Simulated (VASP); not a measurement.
Set up this calculation in VASP 6.6.1, as the native input.

```yaml
Task: single point
Functional: PBEsol
Potentials_or_basis: VASP PAW PBE potentials, release 64 (O, H, F)
Cutoff: 520 eV
k_mesh: 1 × 1 × 1
Occupations: fermi-dirac, width 0.02 eV
Spin: no spin polarisation
Dipole_correction: no
Further_INCAR_settings: ALGO = Normal; EDIFF = 1e-06; NBANDS = 33
```

The structure of H9O4F lies in POSCAR:

```
H9O4F
1.0
    4.4463880000      0.0000000000      0.0000000000
    0.0000000000      4.4463880000      0.0000000000
    0.0000000000      0.0000000000      4.4463880000
O H F
4 9 1
Direct
    0.7345962611      0.3013907018      0.9428551894
    0.2454801515      0.4986294493      0.3936678490
    0.2281627244      1.0544963687      0.6737603646
    0.7540952342      0.7326621069      0.6397102547
    0.8651516692      0.8371739039      0.4610258934
    0.8657589036      0.1799887909      0.8397602728
   -0.1921784604      0.5090873761      0.0530992797
    0.3400737857      0.3114438056      0.5150697600
    0.2409146480      1.1714677172      0.8618231247
   -0.3694459413      0.9738241467      1.0245394689
    0.1409908447      0.5556195276      0.5779072811
    0.4833586273      0.6406998220      0.4948960819
    1.4488614129     -0.0676279263     -0.3479003632
    0.4765665974     -0.0510301845      0.1519210649
```

The input as run:

INCAR

```
SYSTEM = H9O4F
  ALGO = Normal
  EDIFF = 1E-6
  ENCUT = 520
  GGA = PS
  GGA_COMPAT = .FALSE.
  ISIF = 2
  ISMEAR = -1
  LASPH = .TRUE.
  LCHARG = .FALSE.
  LREAL = .FALSE.
  LWAVE = .FALSE.
  NBANDS = 33
  NELM = 120
  PREC = Accurate
  SIGMA = 0.02
```

KPOINTS

```
k-points
0
G
  1 1 1
  0 0 0
```

Potentials or basis: VASP PAW PBE potentials, release 64 (O, H, F).

Run with:

```bash
$ cat potpaw_PBE.64/O/POTCAR potpaw_PBE.64/H/POTCAR potpaw_PBE.64/F/POTCAR > POTCAR
$ mpirun -np 1 vasp_gam > vasp.out
```

Results of the run:

| Item | Value |
| --- | --- |
| Pressure | 8.3 GPa |
| Largest force | 6.569 eV/Å |

Caveat: the k points lie up to 1.41 Å⁻¹ apart, too coarse for converged energies, forces and pressures; the atoms stand as in a frame of molecular dynamics; the PAW data sets were made with another functional, which shifts forces and pressure a little.

It took 9.8 s on 1 thread of Intel Xeon 8481C, with other jobs on the host, peak memory 0.19 GiB.
